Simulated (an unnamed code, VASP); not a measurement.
One calculation of Zr4InAs3, two programs

```
Zr In As
1.0
     3.73135    0.00000    0.00000
    -1.86567    3.23144    0.00000
     0.00000    0.00000   14.58408
Zr In As
4 1 3
Direct
  0.00000 0.00000 0.15310
  0.00000 0.00000 0.61680
  0.00000 0.00000 0.38320
  0.00000 0.00000 0.84690
  0.66667 0.33333 0.00000
  0.66667 0.33333 0.50000
  0.33333 0.66667 0.26542
  0.33333 0.66667 0.73458
```

Alike in both runs: task single point; functional PBE; k mesh 6 × 6 × 2; occupations gaussian, width 0.2 eV; no spin polarisation.

|  | VASP | unnamed code |
| --- | --- | --- |
| version | VASP 6.6.1 | unnamed code |
| potentials or method | VASP PAW PBE potentials, release 64 (Zr_sv, In_d, As) | scalar-relativistic, plane waves, PAW |
| plane-wave cutoff (eV) | 500 | 420 |
| valence electrons in the cell | 76 | 106 |

VASP gave:

* gap on the k mesh at the Fermi level (eV): none
* pressure (GPa): 0.2
* traceless stress, the component that is largest in VASP (GPa): 0.10
* rms of the force components (eV/Å): 0.018

Q: Which values does the unnamed code return?

A: gap on the k mesh at the Fermi level (eV): none; pressure (GPa): 0.0; traceless stress, the component that is largest in VASP (GPa): 0.08; rms of the force components (eV/Å): 0.020.

Atom by atom the forces differ by 0.006 eV/Å (rms over components). A gap of «none» marks a metal or a gap that the smearing closes. VASP's potentials hold 76 valence electrons a cell and the unnamed code's 106, so a difference there can come from the potentials and not from the codes.

Cost of the runs:

|  | VASP | unnamed code |
| --- | --- | --- |
| wall time | not given | 18 s |
| run on | 4 cores (one MPI rank each) | 1 thread |
| processor | Intel Xeon Platinum 8259CL (Skylake/Cascade Lake) | Arm Neoverse V1 |
| launch command | `mpirun -np 4 vasp_std > vasp.out` | `dft run input.yaml --threads 1 --pin off --max-ram 2560MiB --backend cpu --events-out ev --progress --plain --runs-dir out` |

Each time is that of a single run on a shared host, so it is rough. A run may also have computed things that aren't shown. The unnamed code was a development build. These times show the scale of the cost.
